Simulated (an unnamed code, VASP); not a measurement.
## GeSO: VASP beside the unnamed code

```
Ge O S
1.0
     3.15814    0.00000    0.00000
    -1.57907    2.73503    0.00000
     0.00000    0.00000   28.65269
Ge O S
1 1 1
Direct
  0.00000 0.00000 0.32002
  0.33333 0.66667 0.35167
  0.66667 0.33333 0.27063
```

Alike in both runs: task single point; functional r2SCAN; k mesh 12 × 12 × 1; no spin polarisation.

|  | VASP | unnamed code |
| --- | --- | --- |
| version | VASP 6.6.1 | unnamed code |
| potentials or method | VASP PAW PBE potentials, release 64 (Ge_d, O, S) | plane waves, PAW |
| plane-wave cutoff (eV) | 520 | 500 |
| occupations | gaussian, width 0.01 eV | fixed |
| valence electrons in the cell | 26 | 26 |

VASP gave:

```
gap on the k mesh at the Fermi level (eV) : 1.03
rms of the force components (eV/Å)        : 0.017
```

Problem. Which values does the unnamed code return?

Solution. gap on the k mesh at the Fermi level (eV): 1.05; rms of the force components (eV/Å): 0.001.

VASP's potentials were made for PBE, not for r2SCAN. Atom by atom the forces differ by 0.016 eV/Å (rms over components).

Run times:

|  | VASP | unnamed code |
| --- | --- | --- |
| wall time | not given | 33 s |
| run on | 1 core | 4 threads |
| processor | Intel Xeon 6975P-C (Granite Rapids) | Intel Xeon at 2.5 GHz (Skylake/Cascade Lake) |
| launch command | `mpirun -np 1 vasp_std > vasp.out` | `dft run input.yaml --threads 4 --pin off --max-ram 5529MiB --backend cpu --events-out ev --progress --plain --runs-dir out` |

Each run was timed once on a host shared with other jobs, which can slow it. A time includes anything else that the run computed. The unnamed code was a development build. These times show the scale of the cost.
